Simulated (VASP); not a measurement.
BiTe, 2 atoms in the cell. It takes space group Fm-3m (No. 225, cubic). The conventional cell has a = 6.255 Å, b = 6.255 Å, c = 6.255 Å, α = 90.00°, β = 90.00°, γ = 90.00°. Bi (site symmetry m-3m) has 6 Te at 3.13 Å within 4.1 Å. Te (site symmetry m-3m) has 6 Bi at 3.13 Å within 4.1 Å. 

- Program: VASP 6.6.1
- Task: relaxation of cell and atoms
- Functional: PBEsol
- Potentials or basis: VASP PAW PBE potentials, release 64 (Bi_d, Te)
- Cutoff: 600 eV
- k mesh: 12 × 12 × 12
- Occupations: gaussian, width 0.1 eV
- Spin: no spin polarisation
- Target pressure: 4 GPa
- Dipole correction: no
- Further INCAR settings: ALGO = Normal; EDIFF = 1e-06; IBRION = 2; EDIFFG = -0.008; NSW = 70; ISIF = 3

Potentials or basis: VASP PAW PBE potentials, release 64 (Bi_d, Te).

Command:

```console
$ cat potpaw_PBE.64/Bi_d/POTCAR potpaw_PBE.64/Te/POTCAR > POTCAR
$ mpirun -np 1 vasp_std > vasp.out
```

Hardware: 1 thread of Intel(R) Xeon(R) 6975P-C (Granite Rapids) (shared host).

Q: Estimate the wall time of this run.

A: Wall time 75 s on 1 thread of Intel(R) Xeon(R) 6975P-C (Granite Rapids), with other jobs on the host, peak memory 0.25 GiB. Counts: scf iterations 24, k points 72, ion steps 3.
